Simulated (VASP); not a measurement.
Wanted: the native input for a VASP 6.6.1 run.

* Task: single point
* Functional: PBE
* Potentials or basis: VASP PAW PBE potentials, release 64 (Er_3, Br), 4f in core
* Cutoff: 400 eV
* k mesh: 8 × 8 × 8
* Occupations: gaussian, width 0.1 eV
* Spin: no spin polarisation
* Dipole correction: no
* k mesh for the DOS: 12 × 12 × 12
* Occupations for the DOS: tetrahedron
* Further INCAR settings: ALGO = Normal; EDIFF = 1e-06

Crystal: Er4Br.

```
Er Br
1.0
    -2.80630    2.80630    4.68533
     2.80630   -2.80630    4.68533
     2.80630    2.80630   -4.68533
Er Br
4 1
Direct
  0.50000 0.00000 0.50000
  0.00000 0.50000 0.50000
  0.20475 0.20475 0.00000
  0.79525 0.79525 0.00000
  0.50000 0.50000 0.00000
```

The input as run:

POSCAR

```
Er4Br
1.0
   -2.8062998686      2.8062998686      4.6853279988
    2.8062998686     -2.8062998686      4.6853279988
    2.8062998686      2.8062998686     -4.6853279988
Er Br
4 1
Direct
    0.5000000000      0.0000000000      0.5000000000
    0.0000000000      0.5000000000      0.5000000000
    0.2047475638      0.2047475638      0.0000000000
    0.7952524362      0.7952524362      0.0000000000
    0.5000000000      0.5000000000      0.0000000000
```

INCAR.step1

```
SYSTEM = Er4Br
PREC = Accurate ; ENCUT = 400
EDIFF = 1E-6 ; ISMEAR = 0
SIGMA = 0.1 ; LREAL = .False.
LASPH = .True. ; NELM = 200
ALGO = Normal ; ISIF = 2
LWAVE = .False. ; LCHARG = .True.
LMAXMIX = 6 ; GGA = PE
NBANDS = 30 ; GGA_COMPAT = .False.
NEDOS = 2001 ; LORBIT = 11
```

KPOINTS.step1

```
regular mesh
0
Gamma
  8 8 8
  0 0 0
```

INCAR.step2

```
SYSTEM = Er4Br
PREC = Accurate ; ENCUT = 400
EDIFF = 1E-6 ; ISMEAR = -5
SIGMA = 0.1 ; LREAL = .False.
LASPH = .True. ; NELM = 200
ALGO = Normal ; ISIF = 2
LWAVE = .False. ; LCHARG = .False.
LMAXMIX = 6 ; GGA = PE
LORBIT = 10 ; NEDOS = 1001
ICHARG = 11 ; GGA_COMPAT = .False.
```

KPOINTS.step2

```
regular mesh
0
Gamma
  12 12 12
  0 0 0
```

Potentials or basis: VASP PAW PBE potentials, release 64 (Er_3, Br), 4f in core.

Command:

```console
$ cat potpaw_PBE.64/Er_3/POTCAR potpaw_PBE.64/Br/POTCAR > POTCAR
$ cp INCAR.step1 INCAR
$ cp KPOINTS.step1 KPOINTS
$ mpirun -np 1 vasp_std > vasp.out
$ cp INCAR.step2 INCAR
$ cp KPOINTS.step2 KPOINTS
$ mpirun -np 1 vasp_std > vasp.out
```

Results of the run:

```json
{"Valence electrons inside the program's atomic spheres": "Er 8.11, 8.01 (each value once); Br 4.99"}
```

Caveat: the run has no spin polarisation.

Run time: 11 min on 1 thread of Intel(R) Xeon(R) Platinum 8259CL CPU @ 2.50GHz (Skylake/Cascade Lake) (shared host), peak memory 0.5 GiB.
